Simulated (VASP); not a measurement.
**TaN: single point with r2SCAN**

TaN:

```
CELL_PARAMETERS angstrom
2.93800 0.03305 0.00000
-1.44038 2.52786 0.00000
0.00000 0.00000 2.88300
ATOMIC_POSITIONS crystal
Ta 0.33333 0.66667 0.50000
N 0.00000 0.00000 0.00000
```

This cell differs from its parent crystal: strain +0.0225 x Voigt [0, 0, 0, 0, 0, 1].

```
Program             : VASP 6.6.1
Task                : single point
Functional          : r2SCAN
Potentials or basis : VASP PAW PBE potentials, release 64 (Ta_pv, N)
Cutoff              : 520 eV
k mesh              : 18 × 18 × 16
Occupations         : gaussian, width 0.15 eV
Spin                : no spin polarisation
```

| Item | Value |
| --- | --- |
| Pressure | 1.5 GPa |
| Largest force | 0.033 eV/Å |
| Band gap on the k mesh | zero (bands 8 and 9 overlap by 0.27 eV) |

Forces on the atoms (eV/Å):
```
Ta   0.033 -0.003  0.000
N   -0.033  0.003  0.000
```

Stress tensor (GPa, compression positive):
```
 1.15 -5.32  0.00
-5.32  1.29  0.00
 0.00  0.00  2.06
```

Levels at points of the mesh, in eV from the Fermi level:
```tsv
k point	band 6	band 7	band 8	band 9	band 10	band 11
(0.00, 0.00, 0.00)	-4.67	-4.35	-3.12	2.51	3.63	3.94
(0.50, 0.00, 0.00)	-5.43	-3.63	-3.29	3.36	4.20	5.45
(0.00, 0.50, 0.00)	-5.43	-3.59	-3.38	3.25	4.15	5.49
(0.50, 0.50, 0.00)	-5.43	-3.55	-3.48	3.13	4.13	5.52
(0.00, 0.00, 0.50)	-3.99	-3.90	-0.30	0.19	2.41	3.52
(0.50, 0.00, 0.50)	-6.42	-5.77	-0.62	4.53	5.44	6.09
(0.00, 0.50, 0.50)	-6.44	-5.92	-0.49	4.49	5.45	6.17
(0.50, 0.50, 0.50)	-6.45	-6.06	-0.36	4.46	5.56	6.19
```

Run time: 17 min on 1 thread of Intel(R) Xeon(R) Platinum 8259CL CPU @ 2.50GHz (Skylake/Cascade Lake), with other jobs on the host, peak memory 0.56 GiB.

Caveat: the cell differs from its parent crystal (strain +0.0225 x Voigt [0, 0, 0, 0, 0, 1]); the PAW data sets were made with another functional, which shifts forces and pressure a little; spin-orbit coupling is left out, which moves the levels of the heavy elements.
